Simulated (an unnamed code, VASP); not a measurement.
One calculation of GaW, two programs

```
Ga W
1.0
     0.00003    3.33785   -0.00342
     0.00413    0.00273    2.76671
     6.69953   -0.00005   -0.01099
Ga W
2 2
Direct
  0.50000 0.49999 0.25000
  0.50001 0.49999 0.75000
  0.00002 0.99989 0.50000
  0.99998 0.00013 0.00000
```

Change from the starting cell: cell x2, atoms moved at random (sigma 0.05 Å) and cell strained at random (1.5 %), then relaxed without symmetry.

Alike in both runs: functional PBE; k mesh 8 × 8 × 4; occupations gaussian, width 0.2 eV; no spin polarisation.

The unnamed code relaxed the structure, and its values are those at the end. VASP's run is a single point on that final structure, the one shown.

|  | VASP | unnamed code |
| --- | --- | --- |
| version | VASP 6.6.1 | unnamed code |
| potentials or method | VASP PAW PBE potentials, release 64 (Ga_d, W_sv) | scalar-relativistic, plane waves, PAW |
| plane-wave cutoff (eV) | 520 | 420 |
| valence electrons in the cell | 54 | 54 |

The unnamed code gave:

| Item | Value |
| --- | --- |
| gap on the k mesh at the Fermi level (eV) | none |
| pressure (GPa) | 0.0 |

Problem. What did VASP give for the same quantities?

Solution. gap on the k mesh at the Fermi level (eV): none; pressure (GPa): 0.4.

A gap of «none» marks a metal or a gap that the smearing closes.

Neither program's run includes spin-orbit coupling.

Time and hardware:

- unnamed code: 103 s of wall time on 1 thread of an AMD EPYC 9R45 (Zen 5), started by `dft run input.yaml --threads 1 --pin off --max-ram 2560MiB --backend cpu --events-out ev --progress --plain --runs-dir out`.

Each time is that of a single run on a shared host, so it is rough. The unnamed code's time covers its whole relaxation, of 9 steps. The unnamed code was a development build. These times show the scale of the cost.
